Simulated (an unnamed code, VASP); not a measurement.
## MgFeC6N6: VASP beside the unnamed code

```xyz
14
Lattice="0.0000 5.3477 5.3477 5.3477 0.0000 5.3477 5.3477 5.3477 0.0000" Properties=species:S:1:pos:R:3 pbc="T T T"
Mg    0.0000    0.0000    0.0000
Fe    5.3477    5.3477    5.3477
C     2.2897    5.3477    5.3477
C     5.3477    2.2897    5.3477
C     5.3477    5.3477    2.2897
C     8.4058    5.3477    5.3477
C     5.3477    8.4058    5.3477
C     5.3477    5.3477    8.4058
N     3.4615    5.3477    5.3477
N     5.3477    3.4615    5.3477
N     5.3477    5.3477    3.4615
N     7.2339    5.3477    5.3477
N     5.3477    7.2339    5.3477
N     5.3477    5.3477    7.2339
```

Alike in both runs: task relaxation of cell and atoms; functional PBE; k mesh 6 × 6 × 6; occupations gaussian, width 0.1 eV; collinear spin.

|  | VASP | unnamed code |
| --- | --- | --- |
| version | VASP 6.6.1 | unnamed code |
| potentials or method | VASP PAW PBE potentials, release 64 (Mg, Fe, C, N) | scalar-relativistic, plane waves, PAW |
| plane-wave cutoff (eV) | 600 | 420 |
| valence electrons in the cell | 64 | 80 |

VASP gave:

```
gap on the k mesh at the Fermi level, each at its own relaxed structure (eV)  : none
net moment per atom (μB)                                                      : 0.14
size of the moment on the site where the two differ most (μB)                 : 1.63
relaxed volume (Å³/atom)                                                      : 21.85
relaxed length of the cell vector where the two differ most in proportion (Å) : 7.563
```

**Question.** Estimate the unnamed code's values.

**Answer.** gap on the k mesh at the Fermi level, each at its own relaxed structure (eV): none; net moment per atom (μB): 0.14; size of the moment on the site where the two differ most (μB): 1.51; relaxed volume (Å³/atom): 21.88; relaxed length of the cell vector where the two differ most in proportion (Å): 7.566.

Site moments also hang on the region over which each program counts them. A gap of «none» marks a metal or a gap that the smearing closes. VASP's potentials hold 64 valence electrons a cell and the unnamed code's 80, so a difference there can come from the potentials and not from the codes.

Noted on VASP's run: the standard files for N, O and F lose accuracy on very short bonds.

How long it took:

- unnamed code: 62 s of wall time on 1 thread of an Intel Xeon 6975P-C (Granite Rapids), started by `dft run input.yaml --threads 1 --pin off --max-ram 2560MiB --backend cpu --events-out ev --progress --plain --runs-dir out`.

Each run was timed once on a host shared with other jobs, which can slow it. The unnamed code's time covers its whole relaxation, of 3 steps. The unnamed code was a development build. These times show the scale of the cost.
